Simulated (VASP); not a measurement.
# AlN in VASP: single point with PBE

Aim: the single point of AlN with PBE.

Everything below comes from runs of VASP 6.6.1. Logs are shortened: lines on timing, memory, paths and dates and some standing lists are left out, and cuts for length are marked.

## 1. The cell of the first run

The typed cell holds 16 atoms: a = 6.260 Å, b = 6.260 Å, c = 5.018 Å, α = 90.00°, β = 90.00°, γ = 120.00°.

## 2. Single point, PBE

INCAR

```
SYSTEM = AlN
PREC = Accurate ; ENCUT = 600
EDIFF = 1E-6 ; ISMEAR = -1
SIGMA = 0.01 ; LREAL = .FALSE.
LASPH = .TRUE. ; NELM = 120
ALGO = Normal ; ISIF = 2
LWAVE = .FALSE. ; LCHARG = .FALSE.
GGA = PE ; NBANDS = 46
GGA_COMPAT = .FALSE.
```

KPOINTS

```
Automatic mesh
0
G
  1 1 2
  0 0 0
```

POSCAR

```
AlN
1.0
    6.2604124020      0.0000000589      0.0000000000
   -3.1302062520      5.4216761488      0.0000000000
    0.0000000000      0.0000000000      5.0180581700
Al N
8 8
Direct
    0.3335517863      0.1664668123      0.5000247428
    0.3335517863      0.6664668123      0.5000247428
    0.8335517863      0.1664668123      0.5000247428
    0.8335517863      0.6664668123      0.5000247428
    0.1664668123      0.3335517863      0.0000247428
    0.1664668123      0.8335517863      0.0000247428
    0.6664668123      0.3335517863      0.0000247428
    0.6664668123      0.8335517863      0.0000247428
    0.3319618346      0.1680195668      0.8799752572
    0.1680195668      0.3319618346      0.3799752572
    0.3319618346      0.6680195668      0.8799752572
    0.1680195668      0.8319618346      0.3799752572
    0.8319618346      0.1680195668      0.8799752572
    0.6680195668      0.3319618346      0.3799752572
    0.8319618346      0.6680195668      0.8799752572
    0.6680195668      0.8319618346      0.3799752572
```

Potentials or basis: VASP PAW PBE potentials, release 64 (Al, N).

Started as:

```bash
cat potpaw_PBE.64/Al/POTCAR potpaw_PBE.64/N/POTCAR > POTCAR
mpirun -np 1 vasp_std > vasp.out
```

OUTCAR:

```text
SYSTEM = AlN
   PREC = Accurate
   ENCUT = 600
   EDIFF = 1E-6
   ISMEAR = -1
   LREAL = .FALSE.
   LASPH = .TRUE.
   NELM = 120
   ISIF = 2
   GGA = PE

 ion  position               nearest neighbor table
   1  0.334  0.166  0.500-  10 1.89   9 1.91  14 1.91  12 1.91   6 3.09   6 3.09   7 3.09   7 3.09
                             5 3.09   5 3.09   2 3.13   2 3.13   4 3.13   4 3.13   3 3.13   3 3.13
   2  0.334  0.666  0.500-  12 1.89  11 1.91  16 1.91  10 1.91   5 3.09   5 3.09   8 3.09   8 3.09
                             6 3.09   6 3.09   1 3.13   1 3.13   3 3.13   3 3.13   4 3.13   4 3.13
   3  0.834  0.166  0.500-  14 1.89  13 1.91  10 1.91  16 1.91   8 3.09   8 3.09   5 3.09   5 3.09
                             7 3.09   7 3.09   4 3.13   4 3.13   2 3.13   2 3.13   1 3.13   1 3.13
   4  0.834  0.666  0.500-  16 1.89  15 1.91  12 1.91  14 1.91   7 3.09   7 3.09   6 3.09   6 3.09
                             8 3.09   8 3.09   3 3.13   3 3.13   1 3.13   1 3.13   2 3.13   2 3.13
   5  0.166  0.334  0.000-   9 1.89  10 1.91  11 1.91  13 1.91   2 3.09   2 3.09   3 3.09   3 3.09
                             1 3.09   1 3.09   6 3.13   6 3.13   8 3.13   8 3.13   7 3.13   7 3.13
   6  0.166  0.834  0.000-  11 1.89  12 1.91   9 1.91  15 1.91   1 3.09   1 3.09   4 3.09   4 3.09
                             2 3.09   2 3.09   5 3.13   5 3.13   7 3.13   7 3.13   8 3.13   8 3.13
   7  0.666  0.334  0.000-  13 1.89  14 1.91  15 1.91   9 1.91   4 3.09   4 3.09   1 3.09   1 3.09
                             3 3.09   3 3.09   8 3.13   8 3.13   6 3.13   6 3.13   5 3.13   5 3.13
   8  0.666  0.834  0.000-  15 1.89  16 1.91  13 1.91  11 1.91   3 3.09   3 3.09   2 3.09   2 3.09
                             4 3.09   4 3.09   7 3.13   7 3.13   5 3.13   5 3.13   6 3.13   6 3.13
   9  0.332  0.168  0.880-   5 1.89   1 1.91   6 1.91   7 1.91
  10  0.168  0.332  0.380-   1 1.89   5 1.91   3 1.91   2 1.91
  11  0.332  0.668  0.880-   6 1.89   2 1.91   5 1.91   8 1.91
  12  0.168  0.832  0.380-   2 1.89   6 1.91   4 1.91   1 1.91
  13  0.832  0.168  0.880-   7 1.89   3 1.91   8 1.91   5 1.91
  14  0.668  0.332  0.380-   3 1.89   7 1.91   1 1.91   4 1.91
  15  0.832  0.668  0.880-   8 1.89   4 1.91   7 1.91   6 1.91
  16  0.668  0.832  0.380-   4 1.89   8 1.91   2 1.91   3 1.91

  LATTYP: Found a hexagonal cell.
 ALAT       =     6.2604124020
 C/A-ratio  =     0.8015539309

  Lattice vectors:

 A1 = (   6.2604124020,   0.0000000589,   0.0000000000)
 A2 = (  -3.1302062520,   5.4216761488,   0.0000000000)
 A3 = (   0.0000000000,   0.0000000000,   5.0180581700)

Analysis of symmetry for initial positions (statically):
=====================================================================
 Subroutine PRICEL returns following result:

  LATTYP: Found a hexagonal cell.
 ALAT       =     3.1302062010
 C/A-ratio  =     1.6031078618

  Lattice vectors:

 A1 = (   3.1302062010,   0.0000000294,   0.0000000000)
 A2 = (  -1.5651031260,   2.7108380744,   0.0000000000)
 A3 = (   0.0000000000,   0.0000000000,   5.0180581700)

   4 primitive cells build up your supercell.

 Routine SETGRP: Setting up the symmetry group for a
 hexagonal supercell.

 Subroutine GETGRP returns: Found  2 space group operations
 (whereof  1 operations were pure point group operations)
 out of a pool of 24 trial point group operations.

The static configuration has the point symmetry C_1 .
 The point group associated with its full space group is C_1h.

Analysis of symmetry for dynamics (positions and initial velocities):
=====================================================================
 Subroutine PRICEL returns following result:

  LATTYP: Found a hexagonal cell.
 ALAT       =     3.1302062010
 C/A-ratio  =     1.6031078618

  Lattice vectors:

 A1 = (   3.1302062010,   0.0000000294,   0.0000000000)
 A2 = (  -1.5651031260,   2.7108380744,   0.0000000000)
 A3 = (   0.0000000000,   0.0000000000,   5.0180581700)

   4 primitive cells build up your supercell.

 Routine SETGRP: Setting up the symmetry group for a
 hexagonal supercell.

 Subroutine GETGRP returns: Found  2 space group operations
 (whereof  1 operations were pure point group operations)
 out of a pool of 24 trial point group operations.

The dynamic configuration has the point symmetry C_1 .
 The point group associated with its full space group is C_1h.

 Subroutine INISYM returns: Found  2 space group operations
 (whereof  1 operations are pure point group operations),
 and found     4 'primitive' translations

----------------------------------------------------------------------------------------

                                     Primitive cell

  volume of cell :      42.5806

  direct lattice vectors                    reciprocal lattice vectors
     3.130206201  0.000000029  0.000000000     0.319467770  0.184444807  0.000000000
    -1.565103126  2.710838074  0.000000000    -0.000000003  0.368889608  0.000000000
     0.000000000  0.000000000  5.018058170     0.000000000  0.000000000  0.199280273

  length of vectors
     3.130206201  3.130206201  5.018058170     0.368889608  0.368889608  0.199280273

  position of ions in fractional coordinates (direct lattice)
     0.667103573  0.332933625  0.500024743
     0.332933625  0.667103573  0.000024743
     0.663923669  0.336039134  0.879975257
     0.336039134  0.663923669  0.379975257

  ion indices of the primitive-cell ions
   primitive index   ion index
                 1           1
                 2           5
                 3           9
                 4          10

----------------------------------------------------------------------------------------

 KPOINTS: Automatic mesh

Automatic generation of k-mesh.
 Grid dimensions read from file:
 generate k-points for:    1    1    2

 Generating k-lattice:

  Cartesian coordinates                     Fractional coordinates (reciprocal lattice)
     0.159733885  0.092222403  0.000000000     1.000000000  0.000000000  0.000000000
    -0.000000002  0.184444804  0.000000000     0.000000000  1.000000000  0.000000000
     0.000000000  0.000000000  0.099640136     0.000000000  0.000000000  0.500000000

  Length of vectors
     0.184444804  0.184444804  0.099640136

  Shift w.r.t. Gamma in fractional coordinates (k-lattice)
     0.000000000  0.000000000  0.000000000

 Subroutine IBZKPT returns following result:
 ===========================================

 Found      2 irreducible k-points:

 Following reciprocal coordinates:
            Coordinates               Weight
  0.000000  0.000000  0.000000      1.000000
  0.000000  0.000000  0.500000      1.000000
   k-points           NKPTS =      2   k-points in BZ     NKDIM =      2   number of bands    NBANDS=     46
   number of dos      NEDOS =    301   number of ions     NIONS =     16
   total plane-waves  NPLWV = 100000
   dimension x,y,z NGX =    50 NGY =   50 NGZ =   40
   dimension x,y,z NGXF=   100 NGYF=  100 NGZF=   80
   ions per type =               8   8
   NGX,Y,Z   is equivalent  to a cutoff of  13.28, 13.28, 13.25 a.u.
   NGXF,Y,Z  is equivalent  to a cutoff of  26.56, 26.56, 26.50 a.u.
 SYSTEM =  AlN
   PREC   = accura    normal or accurate (medium, high low for compatibility)
   ISTART =      0    job   : 0-new  1-cont  2-samecut
   ICHARG =      2    charge: 1-file 2-atom 10-const
   ISPIN  =      1    spin polarized calculation?
   LNONCOLLINEAR =      F non collinear calculations
   LSORBIT =      F    spin-orbit coupling
   LASPH  =      T    aspherical Exc in radial PAW
   ENCUT  =  600.0 eV  44.10 Ry    6.64 a.u.  12.50 12.50 10.02*2*pi/ulx,y,z
   NELM   =    120;   NELMIN=  2; NELMDL= -5     # of ELM steps
   EDIFF  = 0.1E-05   stopping-criterion for ELM
   LREAL  =      F    real-space projection
   EDIFFG = 0.1E-04   stopping-criterion for IOM
   NSW    =      0    number of steps for IOM
   IBRION =     -1    ionic relax: 0-MD 1-quasi-New 2-CG
   NFREE  =      0    steps in history (QN), initial steepest desc. (CG)
   ISIF   =      2    stress and relaxation
   ISYM   =      2    0-nonsym 1-usesym 2-fastsym
   POTIM  = 0.5000    time-step for ionic-motion
   TEBEG  =    0.0;   TEEND  =   0.0 temperature during run
   PSTRESS=    0.0 pullay stress
   NELECT =      64.0000    total number of electrons
   NUPDOWN=      -1.0000    fix difference up-down
   EMIN   =  10.00;   EMAX   =-10.00  energy-range for DOS
   EFERMI =   0.00;   METHOD = LEGACY
   ISMEAR =    -1;   SIGMA  =   0.01  broadening in eV -4-tet -1-fermi 0-gaus
   EFERMI_NEDOS =   21; number of points for ismear=-14 and -15
   IALGO  =     38    algorithm
   IMIX   =      4    mixing-type and parameters
     AMIX     =   0.40;   BMIX     =  1.00
     AMIX_MAG =   1.60;   BMIX_MAG =  1.00
  volume/ion in A,a.u.               =      10.65        71.84
  Fermi-wavevector in a.u.,A,eV,Ry     =   1.181347  2.232422 18.988023  1.395580
  Thomas-Fermi vector in A             =   2.317622
   LORBIT       =      0    0 simple, 1 ext, 2 COOP (PROOUT), +10 PAW based schemes
   GGA     = PE    functional components
   LHFCALC =     F    Hartree Fock is set to
   AEXX    =    0.0000 exact exchange contribution
   IVDW    =     0    specifies the selected vdW correction
   LEPSILON=     F    determine dielectric tensor
   LRPA    =     F    only Hartree local field effects (RPA)
 non-spin polarized calculation
  energy-cutoff  :      600.00
  volume of cell :      170.32
 maximum number of plane-waves:      5708
 NGX is ok and might be reduce to    50

 number of electron      63.9999995 magnetization

 Free energy of the ion-electron system (eV)
  ---------------------------------------------------
  ext. energy  EPLUGINS =         0.00000000
  ---------------------------------------------------
  free energy    TOTEN  =      -114.16776945 eV

  energy without entropy =     -114.16776945  energy(sigma->0) =     -114.16776945

 E-fermi :   6.4601     XC(G=0): -10.7715

 val. band max:        6.1559058059   @ k =   0.0000   0.0000   0.0000
 cond. band min:      10.1510508077   @ k =   0.0000   0.0000   0.0000
 fundamental gap:      3.9951450018
 Fermi energy:         6.4601007943

 k-point     1 :       0.0000    0.0000    0.0000
  band No.  band energies     occupation
      1      -8.9327      2.00000
      2      -6.9936      2.00000
      3      -6.9936      2.00000
      4      -6.9602      2.00000
      5      -6.8048      2.00000
      6      -6.3183      2.00000
[... 36 lines left out ...]
     43      14.1322      0.00000
     44      16.2543      0.00000

 k-point     2 :       0.0000    0.0000    0.5000
  band No.  band energies     occupation
      1      -8.0539      2.00000
      2      -8.0539      2.00000
      3      -6.6130      2.00000
      4      -6.6130      2.00000
      5      -6.6130      2.00000
      6      -6.6130      2.00000
[... 36 lines left out ...]
     43      15.1593      0.00000
     44      15.1593      0.00000
 [bands above 44 left out]

------------------------ aborting loop because EDIFF is reached ----------------------------------------

  FORCE on cell =-STRESS in cart. coord.  units (eV):
  Direction    XX          YY          ZZ          XY          YZ          ZX
  --------------------------------------------------------------------------------------
  -------------------------------------------------------------------------------------
  Total        5.1012519      4.2595196     -7.4301929     -0.7289615     -0.0032830     -0.0018954
  in kB       47.9860659     40.0681229    -69.8937693     -6.8571395     -0.0308823     -0.0178299
  external PRESSURE =       6.0534731 kB  Pullay stress =       0.0000000 kB

 VOLUME and BASIS-vectors are now :
 -----------------------------------------------------------------------------
  energy-cutoff  :      600.00
  volume of cell :      170.32
      direct lattice vectors                 reciprocal lattice vectors
     6.260412402  0.000000059  0.000000000     0.159733885  0.092222403  0.000000000
    -3.130206252  5.421676149  0.000000000    -0.000000002  0.184444804  0.000000000
     0.000000000  0.000000000  5.018058170     0.000000000  0.000000000  0.199280273

 POSITION                                       TOTAL-FORCE (eV/Angst)
 -----------------------------------------------------------------------------------
      1.56710      0.90253      2.50915         0.111397     -0.066137     -0.428165
      0.00199      3.61337      2.50915         0.111397     -0.066137     -0.428165
      4.69730      0.90253      2.50915         0.111397     -0.066137     -0.428165
      3.13220      3.61337      2.50915         0.111397     -0.066137     -0.428165
     -0.00193      1.80841      0.00012        -0.112975      0.063404     -0.428165
     -1.56704      4.51925      0.00012        -0.112975      0.063404     -0.428165
[... 8 lines left out ...]
      3.11739      3.62179      4.41577         0.185988     -0.105558      0.428165
      1.57787      4.51063      1.90674        -0.184410      0.108291      0.428165
 -----------------------------------------------------------------------------------
    total drift:                               -0.000012     -0.000021      0.002086

  FREE ENERGIE OF THE ION-ELECTRON SYSTEM (eV)
  ---------------------------------------------------
  free  energy   TOTEN  =      -114.1677694475 eV

  energy  without entropy=     -114.1677694475  energy(sigma->0) =     -114.16776945
```

It took 38 s on 1 thread of Intel Xeon 8481C, shared host; peak memory 0.29 GiB.

What came out:

| Item | Value |
| --- | --- |
| Free energy | -114.1678 eV |
| Pressure | 0.6 GPa |
| Largest force | 0.479 eV/Å |
| Band gap on the k mesh | 4.00 eV |

Forces on the atoms (eV/Å):
```
Al   0.111 -0.066 -0.428
Al   0.111 -0.066 -0.428
Al   0.111 -0.066 -0.428
Al   0.111 -0.066 -0.428
Al  -0.113  0.063 -0.428
Al  -0.113  0.063 -0.428
Al  -0.113  0.063 -0.428
Al  -0.113  0.063 -0.428
N    0.186 -0.106  0.428
N   -0.184  0.108  0.428
N    0.186 -0.106  0.428
N   -0.184  0.108  0.428
N    0.186 -0.106  0.428
N   -0.184  0.108  0.428
N    0.186 -0.106  0.428
N   -0.184  0.108  0.428
```

Stress tensor (GPa, compression positive):
```
 4.80 -0.69  0.00
-0.69  4.01  0.00
 0.00  0.00 -6.99
```

Caveat: the k points lie up to 1.16 Å⁻¹ apart.
